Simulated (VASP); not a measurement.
# Mg32ZnO32 (a cell with a defect) in VASP: single point with HSE06

Aim: the single point of Mg32ZnO32 (a cell with a defect) with HSE06.

Everything below comes from runs of VASP 6.6.1. Logs are shortened: lines on timing, memory, paths and dates and some standing lists are left out, and cuts for length are marked.

## Step 1: The cell of the first run

The cell holds a defect, 65 atoms: a = 8.429 Å, b = 8.429 Å, c = 8.429 Å, α = 90.00°, β = 90.00°, γ = 90.00°.

## Step 2: Single point, HSE06

Contents of POSCAR:

```
Mg32ZnO32
1.0
    8.4288080000      0.0000000000      0.0000000000
    0.0000000000      8.4288080000      0.0000000000
    0.0000000000      0.0000000000      8.4288080000
O Mg Zn
32 32 1
Direct
    0.2471880000      0.9986360000      0.9965340000
    0.2507170000      0.0036960000      0.4958380000
    0.2478950000      0.5011730000      0.9993770000
    0.2172930000      0.5196530000      0.5084820000
    0.7502600000      0.0005710000      0.0020290000
    0.7631500000      0.9855620000      0.5004370000
    0.7519910000      0.5002990000      0.9974180000
    0.7522350000      0.4986950000      0.4985080000
    0.0001780000      0.2495310000      0.0006700000
    0.9904450000      0.2497550000      0.5014630000
    0.9992410000      0.7511480000      0.9997300000
    0.9977780000      0.7544020000      0.4990920000
    0.5010120000      0.2497350000      0.9908840000
    0.5403660000      0.1899070000      0.5406560000
    0.4986200000      0.7543680000      0.9983360000
    0.4992580000      0.7426510000      0.4997170000
    0.9960970000      0.9986460000      0.2476450000
    0.0015350000      0.0005800000      0.7507580000
    0.9988710000      0.5011610000      0.2483800000
    0.9969220000      0.5002950000      0.7524800000
    0.4953000000      0.0038560000      0.2512550000
    0.4999850000      0.9855940000      0.7635620000
    0.5079690000      0.5193860000      0.2179220000
    0.4980320000      0.4987210000      0.7527950000
    0.2389770000      0.2412030000      0.2393290000
    0.2450000000      0.2522350000      0.7562110000
    0.2477660000      0.7489130000      0.2482190000
    0.2483230000      0.7528460000      0.7505380000
    0.7557040000      0.2522200000      0.2454850000
    0.7564120000      0.2499240000      0.7568880000
    0.7500070000      0.7528110000      0.2487950000
    0.7496390000      0.7483120000      0.7501290000
    0.9971950000      0.9989490000      0.9976760000
    0.0005730000      0.9981790000      0.5000870000
    0.9992190000      0.5018110000      0.9997160000
    0.9867410000      0.5111630000      0.4999820000
    0.4996120000      0.9981700000      0.0010210000
    0.5305400000      0.9656510000      0.5309130000
    0.4995230000      0.5110630000      0.9873190000
    0.2473110000      0.2509420000      0.9982960000
    0.2094210000      0.2938250000      0.5326580000
    0.2491280000      0.7488290000      0.9976220000
    0.2494790000      0.7513590000      0.4999890000
    0.7579020000      0.2502740000      0.9945410000
    0.7544890000      0.2482360000      0.5025130000
    0.7488460000      0.7504060000      0.9990870000
    0.7512450000      0.7418390000      0.4996700000
    0.2311440000      0.9840990000      0.2315550000
    0.2515800000      0.9998720000      0.7502770000
    0.2532450000      0.5000610000      0.2537440000
    0.2474920000      0.5095910000      0.7541780000
    0.7498170000      0.9998660000      0.2520630000
    0.7533920000      0.9995810000      0.7538590000
    0.7536200000      0.5094810000      0.2479560000
    0.7477160000      0.4986740000      0.7482180000
    0.9978640000      0.2509350000      0.2477760000
    0.9940460000      0.2502620000      0.7584200000
    0.9971290000      0.7488290000      0.2496100000
    0.9985970000      0.7504220000      0.7493260000
    0.5320210000      0.2934120000      0.2099930000
    0.5020530000      0.2482180000      0.7548480000
    0.4995060000      0.7512590000      0.2499670000
    0.4991990000      0.7418470000      0.7517360000
    0.3890590000      0.1566610000      0.3898560000
    0.4856890000      0.4628710000      0.4862990000
```

Contents of INCAR.step1:

```
ALGO = Normal ; EDIFF = 1E-5
ENCUT = 520 ; GGA = PE
ISIF = 2 ; ISMEAR = -1
ISYM = 0 ; LASPH = T
LCHARG = F ; LREAL = Auto
LUSENCCL = F ; LWAVE = T
NBANDS = 172 ; NELM = 80
PREC = Accurate ; SIGMA = 0.05
```

Contents of INCAR.step2:

```
ALGO = Normal ; EDIFF = 1E-6
ENCUT = 520 ; GGA = PE
HFSCREEN = 0.2079 ; ISIF = 2
ISMEAR = -1 ; ISTART = 1
ISYM = 0 ; LASPH = T
LCHARG = F ; LHFCALC = T
LREAL = Auto ; LUSENCCL = F
LWAVE = F ; NBANDS = 172
NELM = 80 ; PREC = Accurate
PRECFOCK = Fast ; SIGMA = 0.05
```

Contents of KPOINTS:

```
Automatic mesh
0
Gamma
  1 1 1
  0.25 0.25 0.25
```

Potentials or basis: VASP PAW PBE potentials, release 64 (O, Mg, Zn).

On the command line:

```sh
$ cat potpaw_PBE.64/O/POTCAR potpaw_PBE.64/Mg/POTCAR potpaw_PBE.64/Zn/POTCAR > POTCAR
$ cp INCAR.step1 INCAR
$ mpirun -np 1 vasp_std > vasp.out
$ cp INCAR.step2 INCAR
$ mpirun -np 1 vasp_std > vasp.out
```

OUTCAR:

```text
EDIFF = 1E-6
   ENCUT = 520
   GGA = PE
   HFSCREEN = 0.2079
   ISIF = 2
   ISMEAR = -1
   ISTART = 1
   ISYM = 0
   LASPH = T
   LHFCALC = T
   LREAL = Auto
   NELM = 80
   PREC = Accurate
   PRECFOCK = Fast

 ion  position               nearest neighbor table
   1  0.247  0.999  0.997-  48 1.99  49 2.08  42 2.11  33 2.11  40 2.13  37 2.13
   2  0.251  0.004  0.496-  64 1.95  34 2.11  43 2.13  49 2.14  48 2.24  38 2.40  41 2.49
   3  0.248  0.501  0.999-  51 2.07  42 2.09  35 2.10  40 2.11  39 2.12  50 2.14
   4  0.217  0.520  0.508-  41 1.92  36 1.95  43 1.97  51 2.09  50 2.17  65 2.32
   5  0.750  0.001  0.002-  33 2.08  53 2.09  44 2.11  52 2.11  46 2.11  37 2.11
   6  0.763  0.986  0.500-  38 1.98  34 2.00  47 2.06  52 2.10  53 2.14  45 2.22
   7  0.752  0.500  0.997-  35 2.08  55 2.10  44 2.11  46 2.11  54 2.11  39 2.13
   8  0.752  0.499  0.499-  36 1.98  47 2.05  55 2.11  45 2.11  54 2.11  65 2.27
   9  0.000  0.250  0.001-  57 2.04  44 2.04  56 2.08  40 2.08  33 2.11  35 2.13
  10  0.990  0.250  0.501-  41 1.90  45 1.99  34 2.12  56 2.14  57 2.17  36 2.20
  11  0.999  0.751  1.000-  33 2.09  35 2.10  58 2.11  42 2.11  46 2.11  59 2.11
  12  0.998  0.754  0.499-  36 2.05  34 2.05  47 2.08  58 2.10  59 2.11  43 2.12
  13  0.501  0.250  0.991-  60 1.90  61 1.99  37 2.12  40 2.14  44 2.17  39 2.20
  14  0.540  0.190  0.541-  64 1.82  38 1.89  45 1.90  61 1.90  65 2.39
  15  0.499  0.754  0.998-  39 2.05  37 2.06  63 2.08  42 2.10  46 2.11  62 2.12
  16  0.499  0.743  0.500-  38 1.92  62 2.11  43 2.11  47 2.12  63 2.12  65 2.36
  17  0.996  0.999  0.248-  48 1.99  52 2.08  58 2.11  33 2.11  56 2.13  34 2.13
  18  0.002  0.001  0.751-  33 2.08  53 2.09  57 2.11  49 2.11  59 2.11  34 2.11
  19  0.999  0.501  0.248-  54 2.07  58 2.09  35 2.10  56 2.11  36 2.12  50 2.14
  20  0.997  0.500  0.752-  35 2.08  55 2.10  57 2.11  59 2.11  51 2.11  36 2.13
  21  0.495  0.004  0.251-  64 1.96  37 2.11  62 2.13  52 2.15  48 2.24  38 2.40  60 2.48
  22  0.500  0.986  0.764-  38 1.98  37 2.00  63 2.06  49 2.10  53 2.14  61 2.21
  23  0.508  0.519  0.218-  60 1.92  39 1.95  62 1.97  54 2.09  50 2.17  65 2.32
  24  0.498  0.499  0.753-  39 1.98  63 2.05  55 2.10  61 2.11  51 2.11  65 2.27
  25  0.239  0.241  0.239-  64 1.93  40 2.03  56 2.04  48 2.17  50 2.19  60 2.52  41 2.52
  26  0.245  0.252  0.756-  41 1.94  40 2.04  57 2.12  49 2.13  61 2.17  51 2.17
  27  0.248  0.749  0.248-  48 1.99  50 2.10  42 2.11  58 2.11  62 2.12  43 2.12
  28  0.248  0.753  0.751-  51 2.05  49 2.08  42 2.08  59 2.11  43 2.11  63 2.12
  29  0.756  0.252  0.245-  60 1.94  56 2.04  44 2.12  52 2.13  45 2.17  54 2.17
  30  0.756  0.250  0.757-  57 2.00  44 2.00  55 2.10  53 2.11  61 2.14  45 2.14
  31  0.750  0.753  0.249-  54 2.05  52 2.08  58 2.08  46 2.10  62 2.11  47 2.12
[... 53 lines left out ...]
  59  0.999  0.750  0.749-  32 2.10  28 2.11  20 2.11  18 2.11  12 2.11  11 2.11  36 2.91  51 2.92
                            53 2.95  33 2.96  34 2.96  47 2.96  42 2.97  35 2.97  46 2.98  43 2.98
  60  0.532  0.293  0.210-  13 1.90  23 1.92  29 1.94  64 2.25  21 2.48  25 2.52  54 2.63  39 2.64
                            44 2.66  65 2.76  50 2.95  40 3.01  37 3.06  52 3.10  45 3.12  48 3.64
  61  0.502  0.248  0.755-  14 1.90  13 1.99  24 2.11  30 2.14  26 2.17  22 2.21  65 2.90  44 2.96
                            55 2.96  37 2.96  39 2.96  40 2.97  49 2.97  53 2.98  45 3.01  38 3.05
  62  0.500  0.751  0.250-  23 1.97  16 2.11  31 2.11  15 2.12  27 2.12  21 2.13  37 2.96  54 2.96
                            50 2.97  52 2.97  43 2.98  46 2.98  47 2.99  38 2.99  42 3.00  48 3.00
  63  0.499  0.742  0.752-  24 2.05  22 2.06  15 2.08  32 2.11  28 2.12  16 2.12  38 2.66  39 2.78
                            51 2.89  55 2.93  42 2.96  46 2.96  43 2.99  47 3.00  37 3.01  49 3.01
  64  0.389  0.157  0.390-  14 1.82  25 1.93   2 1.95  21 1.96  41 2.25  60 2.25  38 2.33  48 2.38
                            65 2.83  61 3.31  45 3.31  50 3.32  49 3.51  52 3.51  56 3.60  40 3.60
  65  0.486  0.463  0.486-  24 2.27   8 2.27  23 2.32   4 2.32  16 2.36  14 2.39  41 2.76  60 2.76
                            50 2.79  64 2.83  61 2.90  45 2.90  51 3.05  54 3.05  55 3.14  43 3.14

IMPORTANT INFORMATION: All symmetrisations will be switched off!
NOSYMM: (Re-)initialisation of all symmetry stuff for point group C_1.

----------------------------------------------------------------------------------------

                                     Primitive cell

  volume of cell :     598.8230

  direct lattice vectors                    reciprocal lattice vectors
     8.428808000  0.000000000  0.000000000     0.118640738  0.000000000  0.000000000
     0.000000000  8.428808000  0.000000000     0.000000000  0.118640738  0.000000000
     0.000000000  0.000000000  8.428808000     0.000000000  0.000000000  0.118640738

  length of vectors
     8.428808000  8.428808000  8.428808000     0.118640738  0.118640738  0.118640738

  position of ions in fractional coordinates (direct lattice)
     0.247188000  0.998636000  0.996534000
     0.250717000  0.003696000  0.495838000
     0.247895000  0.501173000  0.999377000
[... 177 lines left out ...]
   LSORBIT =      F    spin-orbit coupling
   LASPH  =      T    aspherical Exc in radial PAW
   ENCUT  =  520.0 eV  38.22 Ry    6.18 a.u.  15.67 15.67 15.67*2*pi/ulx,y,z
   NELM   =     80;   NELMIN=  2; NELMDL=  0     # of ELM steps
   EDIFF  = 0.1E-05   stopping-criterion for ELM
   LREAL  =      T    real-space projection
   EDIFFG = 0.1E-04   stopping-criterion for IOM
   NSW    =      0    number of steps for IOM
   IBRION =     -1    ionic relax: 0-MD 1-quasi-New 2-CG
   NFREE  =      0    steps in history (QN), initial steepest desc. (CG)
   ISIF   =      2    stress and relaxation
   ISYM   =      0    0-nonsym 1-usesym 2-fastsym
   POTIM  = 0.5000    time-step for ionic-motion
   TEBEG  =    0.0;   TEEND  =   0.0 temperature during run
   PSTRESS=    0.0 pullay stress
   NELECT =     268.0000    total number of electrons
   NUPDOWN=      -1.0000    fix difference up-down
   EMIN   =  10.00;   EMAX   =-10.00  energy-range for DOS
   EFERMI =   0.00;   METHOD = LEGACY
   ISMEAR =    -1;   SIGMA  =   0.05  broadening in eV -4-tet -1-fermi 0-gaus
   EFERMI_NEDOS =   21; number of points for ismear=-14 and -15
   IALGO  =     38    algorithm
   IMIX   =      1    mixing-type and parameters
     AMIX     =   0.40;   BMIX     =  1.00
     AMIX_MAG =   1.60;   BMIX_MAG =  1.00
  volume/ion in A,a.u.               =       9.21        62.17
  Fermi-wavevector in a.u.,A,eV,Ry     =   1.252238  2.366387 21.335301  1.568100
  Thomas-Fermi vector in A             =   2.386148
   LORBIT       =      0    0 simple, 1 ext, 2 COOP (PROOUT), +10 PAW based schemes
   GGA     = PE    functional components
   LHFCALC =     T    Hartree Fock is set to
   PRECFOCK=fast      Normal, Fast or Accurate (Low or Medium for compatibility)
   ENCUT4O =  -1.0   cutoff for four orbital integrals eV
   NKREDX  =     1    reduce k-point grid by
   NKREDY  =     1    reduce k-point grid by
   NKREDZ  =     1    reduce k-point grid by
   AEXX    =    0.2500 exact exchange contribution
   HFSCREEN=    0.2079 screening length (either q_TF or 0.3 A-1)
   HFSCREENC=   0.2079 screening length for correlation (either q_TF or 0.3 A-1)
   ENCUTFOCK=  -1.0 apply spherical cutoff to Coloumb kernel
   IVDW    =     0    specifies the selected vdW correction
   LEPSILON=     F    determine dielectric tensor
   LRPA    =     F    only Hartree local field effects (RPA)
 non-spin polarized calculation
  energy-cutoff  :      520.00
  volume of cell :      598.82
 maximum number of plane-waves:     16125
 NGX is ok and might be reduce to    64

 number of electron     267.9999984 magnetization

 Free energy of the ion-electron system (eV)
  ---------------------------------------------------
  ext. energy  EPLUGINS =         0.00000000
  ---------------------------------------------------
  free energy    TOTEN  =      -442.83543156 eV

  energy without entropy =     -442.83543156  energy(sigma->0) =     -442.83543156

 E-fermi :   7.8494     XC(G=0):  -9.1879

 val. band max:        6.6221273527   @ k =   0.2500  -0.2500   0.2500
 cond. band min:       9.3684586367   @ k =   0.2500   0.2500   0.2500
 fundamental gap:      2.7463312840
 Fermi energy:         7.8493513027

 k-point     1 :       0.2500    0.2500    0.2500
  band No.  band energies     occupation
      1     -16.7295      2.00000
      2     -16.3879      2.00000
      3     -16.3325      2.00000
      4     -16.2599      2.00000
      5     -16.0292      2.00000
      6     -16.0218      2.00000
[... 585 lines left out ...]
    145      12.2485      0.00000
    146      12.2689      0.00000
 [bands above 146 left out]

------------------------ aborting loop because EDIFF is reached ----------------------------------------

  FORCE on cell =-STRESS in cart. coord.  units (eV):
  Direction    XX          YY          ZZ          XY          YZ          ZX
  --------------------------------------------------------------------------------------
  -------------------------------------------------------------------------------------
  Total       30.9076424     25.4871609     30.8796500     -5.3946028     -5.3276899     -0.5224170
  in kB       82.6947576     68.1920207     82.6198625    -14.4334971    -14.2544689     -1.3977498
  external PRESSURE =      77.8355469 kB  Pullay stress =       0.0000000 kB

 VOLUME and BASIS-vectors are now :
 -----------------------------------------------------------------------------
  energy-cutoff  :      520.00
  volume of cell :      598.82
      direct lattice vectors                 reciprocal lattice vectors
     8.428808000  0.000000000  0.000000000     0.118640738  0.000000000  0.000000000
     0.000000000  8.428808000  0.000000000     0.000000000  0.118640738  0.000000000
     0.000000000  0.000000000  8.428808000     0.000000000  0.000000000  0.118640738

 POSITION                                       TOTAL-FORCE (eV/Angst)
 -----------------------------------------------------------------------------------
      2.08350      8.41731      8.39959        -0.004624     -0.023314      0.030137
      2.11325      0.03115      4.17932        -0.025661     -0.014547     -0.002584
      2.08946      4.22429      8.42356        -0.004478      0.015142     -0.033617
      1.83152      4.38006      4.28590        -0.116537      0.080028      0.075156
      6.32380      0.00481      0.01710         0.007080      0.002844     -0.003412
      6.43244      8.30711      4.21809        -0.014148     -0.058473      0.002838
[... 57 lines left out ...]
      3.27930      1.32047      3.28602         0.038462      0.087327      0.036126
      4.09378      3.90145      4.09892        -0.015722      0.001977     -0.017269
 -----------------------------------------------------------------------------------
    total drift:                                0.024299      0.013454      0.007371

  FREE ENERGIE OF THE ION-ELECTRON SYSTEM (eV)
  ---------------------------------------------------
  free  energy   TOTEN  =      -442.8354315608 eV

  energy  without entropy=     -442.8354315608  energy(sigma->0) =     -442.83543156
```

Run time: 68 min. Hardware: 1 × NVIDIA H100 80GB with 1 thread of AMD EPYC 7R13 (Zen 3), shared host; peak memory 1.6 GiB.

What came out:

| Quantity | Value |
| --- | --- |
| Free energy | -442.8354 eV |
| Pressure | 7.8 GPa |
| Largest force | 0.292 eV/Å |
| Band gap on the k mesh | 2.75 eV |

Forces in eV/Å, atoms in the order of the input:
```
O   -0.005 -0.023  0.030
O   -0.026 -0.015 -0.003
O   -0.004  0.015 -0.034
O   -0.117  0.080  0.075
O    0.007  0.003 -0.003
O   -0.014 -0.058  0.003
O    0.008  0.008 -0.013
O    0.017  0.027 -0.005
O   -0.027 -0.003 -0.024
O    0.053  0.006  0.015
O   -0.005  0.004 -0.004
O   -0.029 -0.004  0.003
O    0.015  0.004  0.051
O    0.134 -0.222  0.133
O    0.002 -0.005 -0.031
O    0.008  0.087  0.008
O    0.031 -0.024 -0.007
O   -0.003  0.003  0.007
O   -0.036  0.016 -0.005
O   -0.014  0.007  0.010
O   -0.002 -0.015 -0.026
O    0.001 -0.058 -0.017
O    0.073  0.084 -0.120
O   -0.003  0.026  0.016
O   -0.119 -0.100 -0.119
O   -0.025 -0.005 -0.031
O   -0.002  0.047 -0.004
O    0.009 -0.017  0.009
O   -0.032 -0.006 -0.024
O    0.036  0.006  0.039
O    0.009 -0.015  0.009
O   -0.003 -0.018 -0.001
Mg   0.007  0.005  0.007
Mg  -0.041 -0.026 -0.003
Mg   0.001 -0.005  0.000
Mg   0.062  0.028  0.002
Mg  -0.003 -0.025 -0.042
Mg   0.040  0.125  0.039
Mg   0.002  0.028  0.062
Mg  -0.031 -0.006  0.020
Mg   0.001  0.057 -0.039
Mg   0.003  0.001  0.002
Mg  -0.058 -0.047  0.008
Mg   0.022  0.000 -0.014
Mg  -0.026 -0.066  0.040
Mg  -0.001 -0.001  0.005
Mg   0.039  0.033  0.000
Mg  -0.016  0.033 -0.016
Mg   0.000 -0.015  0.035
Mg   0.004 -0.046  0.004
Mg  -0.047  0.016  0.000
Mg   0.034 -0.015  0.001
Mg  -0.010  0.011 -0.010
Mg   0.001  0.017 -0.047
Mg   0.038 -0.001  0.037
Mg   0.020 -0.007 -0.032
Mg  -0.014  0.000  0.024
Mg   0.002  0.001  0.003
Mg   0.005 -0.001 -0.001
Mg  -0.040  0.057  0.003
Mg   0.039 -0.065 -0.025
Mg   0.008 -0.047 -0.058
Mg  -0.001  0.034  0.040
Mg   0.038  0.087  0.036
Zn  -0.016  0.002 -0.017
```

Stress tensor (GPa, compression positive):
```
 8.27 -1.44 -0.14
-1.44  6.82 -1.43
-0.14 -1.43  8.26
```

Caveat: the PAW data sets were made with another functional, which shifts forces and pressure a little.
